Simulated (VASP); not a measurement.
Runs of VASP 6.6.1 on ZnO. The structure is that of space group P6_3mc (No. 186), or close to it. The cells are those of the table. 

| cell | gap on the mesh (eV) | pressure (GPa) | largest force (eV/Å) |
| --- | --- | --- | --- |
| a = 3.235, b = 3.235, c = 5.211 Å, angles 90.0, 90.0, 120.0°, 4 atoms | (b) | 1.0 | 0.01 |
| a = 3.214, b = 3.214, c = 5.176 Å, angles 90.0, 90.0, 120.0°, 4 atoms | 1.27 | 4.3 | - |
| a = 3.192, b = 3.192, c = 5.141 Å, angles 90.0, 90.0, 120.0°, 4 atoms | 1.30 | 8.0 | - |
| a = 3.257, b = 3.257, c = 5.246 Å, angles 90.0, 90.0, 120.0°, 4 atoms | 1.20 | (a) | 0.02 |
| a = 3.278, b = 3.278, c = 5.280 Å, angles 90.0, 90.0, 120.0°, 4 atoms | 1.17 | -4.6 | 0.02 |

Alike in all rows: task single point; level r2SCAN; potentials or basis VASP PAW PBE potentials, release 64 (Zn, O); no spin polarisation; k mesh 12 × 12 × 6; cutoff (eV) 520; smearing fermi-dirac 0.02 eV.

Problem. Estimate the missing entries.

Solution. (a) -1.9; (b) 1.23.

Caveats: the PAW data sets were made with another functional, which shifts forces and pressure a little; the cell stands under pressure (at least some runs); the cell stands under tension (at least some runs).

Timing: 5 timed runs behind this (r2SCAN single point; inputs of 4 atoms) took 2.2 to 2.6 min of wall time each (median 2.4 min), on one MPI rank of Intel Xeon Platinum 8488C (Sapphire Rapids). Launch command: `mpirun -np 1 vasp_std > vasp.out`. The hosts were shared, so the times are rough.
